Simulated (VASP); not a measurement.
Crystal: Pt3Pb.

```
Pt Pb
1.0
     4.05800    0.00000    0.00000
     0.00000    4.05800    0.00000
     0.00000    0.00000    4.05800
Pt Pb
3 1
Direct
  0.00000 0.50000 0.50000
  0.50000 0.00000 0.50000
  0.50000 0.50000 0.00000
  0.00000 0.00000 0.00000
```

| Item | Value |
| --- | --- |
| Program | VASP 6.6.1 |
| Task | relaxation of cell and atoms |
| Functional | r2SCAN |
| Potentials or basis | VASP PAW PBE potentials, release 64 (Pt, Pb_d) |
| Cutoff | 600 eV |
| k mesh | 8 × 8 × 8 |
| Occupations | fermi-dirac, width 0.08 eV |
| Spin | no spin polarisation |

At the start: pressure 6.2 GPa; volume 16.71 Å³/atom.

How do energy, volume and symmetry change on relaxing?

Over 4 steps the energy falls by 9.4 meV/atom and the volume is 17.21 Å³/atom (+3.0 %); space group Pm-3m (No. 221, to 0.1 Å) before and after.

The path:
```
step  energy change (eV)  largest force (eV/Å)  pressure (GPa)  volume (Å³)
   1              0.0000                0.0000            6.19        66.82
   2              0.1121                0.0000          -10.06        73.27
   3             -0.0374                0.0000           -0.11        68.87
   4             -0.0374                0.0000           -0.01        68.83
```

Final structure:
```xyz
4
Lattice="4.0982 0.0000 0.0000 0.0000 4.0982 0.0000 0.0000 0.0000 4.0982" Properties=species:S:1:pos:R:3 pbc="T T T"
Pt    0.0000    2.0491    2.0491
Pt    2.0491    0.0000    2.0491
Pt    2.0491    2.0491    0.0000
Pb    0.0000    0.0000    0.0000
```

Caveat: the PAW data sets were made with another functional, which shifts forces and pressure a little.

Time and hardware: the r2SCAN cell relaxation behind this (4 atoms in its input) took 6.9 min of wall time on one MPI rank of AMD EPYC 9R45 (Zen 5). Launch command: `mpirun -np 1 vasp_std > vasp.out`. The host was shared with other jobs, which can slow a run.
